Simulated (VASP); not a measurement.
Wanted: the native input for a VASP 6.6.1 run.

```yaml
Task: single point
Functional: PBEsol
Dispersion: D3(BJ)
Potentials_or_basis: VASP PAW PBE potentials, release 64 (Bi_d)
Cutoff: 500 eV
k_mesh: 16 × 16 × 16
Occupations: gaussian, width 0.1 eV
Spin: no spin polarisation
Dipole_correction: no
Further_INCAR_settings: ALGO = Normal; EDIFF = 1e-06; NBANDS = 14
```

The structure of Bi lies in POSCAR:

```
Bi
1.0
   -1.8845948190      1.8845948190      1.8845948190
    1.8845948190     -1.8845948190      1.8845948190
    1.8845948190      1.8845948190     -1.8845948190
Bi
1
Direct
    0.0000000000      0.0000000000      0.0000000000
```

This isn't the form of Bi at room conditions, which is rhombohedral.

The input as run:

INCAR

```
SYSTEM = Bi
ALGO     = Normal         ! electronic algorithm
EDIFF    = 1E-6           ! SCF threshold, eV
ENCUT    = 500            ! plane-wave cutoff, eV
GGA      = PS             ! functional
GGA_COMPAT= .False.      
ISIF     = 2              ! what is computed and relaxed
ISMEAR   = 0              ! smearing method
IVDW     = 12             ! dispersion correction
LASPH    = .True.         ! aspherical terms in the spheres
LCHARG   = .False.        ! write CHGCAR
LREAL    = .False.        ! projectors in reciprocal space
LWAVE    = .False.        ! write WAVECAR
NBANDS   = 14             ! bands
NELM     = 120            ! most SCF steps
PREC     = Accurate       ! precision mode
SIGMA    = 0.1            ! smearing width, eV
```

KPOINTS

```
k-points
0
Gamma
  16 16 16
  0 0 0
```

Potentials or basis: VASP PAW PBE potentials, release 64 (Bi_d).

Command:

```bash
$ cat potpaw_PBE.64/Bi_d/POTCAR > POTCAR
$ mpirun -np 1 vasp_std > vasp.out
```

It gave:

```yaml
Pressure: 5.0 GPa
Band_gap_on_the_k_mesh: zero (an odd number of electrons rules out a gap without spin polarisation)
Dispersion_energy_per_atom: -0.613 eV
```

Caveat: the cell stands under pressure; the PAW data sets were made with another functional, which shifts forces and pressure a little; spin-orbit coupling is left out, which moves the levels of the heavy elements.

Wall time 22 s on 1 thread of Intel(R) Xeon(R) Processor (Emerald Rapids) (shared host), peak memory 0.18 GiB.
